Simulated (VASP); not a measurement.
AlN, a slab with vacuum:

```
Al N
1.0
     3.10424    0.00000    0.00000
    -1.55212    2.68835    0.00000
     0.00000    0.00000   24.60000
Al N
1 1
Direct
  0.33333 0.66667 0.33333
  0.66667 0.33333 0.33333
```

Base run:

| Item | Value |
| --- | --- |
| Program | VASP 6.6.1 |
| Functional | PBE |
| Potentials or basis | VASP PAW PBE potentials, release 64 (Al, N) |
| Cutoff | 520 eV |
| k mesh | 12 × 12 × 1 |
| Occupations | gaussian, width 0.01 eV |
| Spin | no spin polarisation |

Its results: band gap on the k mesh 2.97 eV, indirect (least direct gap 3.66 eV).

Problem. The run is repeated on the same cell with these changes: functional from PBE to r2SCAN; cutoff from 520 eV to 580 eV; further incar settings from ALGO = Normal; EDIFF = 1e-06; NBANDS = 11; NELMDL = -8 to ALGO = Normal; EDIFF = 1e-06; NBANDS = 11. What comes out?

Solution. Band gap on the k mesh 3.47 eV, indirect (least direct gap 4.17 eV).

A k mesh can miss the band edges.

Wall-clock times with 2 atoms in the input: PBE single point, 2.1 min; r2SCAN single point, 6.8 min. They ran on one MPI rank of Intel Xeon 8259CL. Launch command: `mpirun -np 1 vasp_std > vasp.out`. Each time covers all that its run computed. The hosts were shared, so the times are rough.
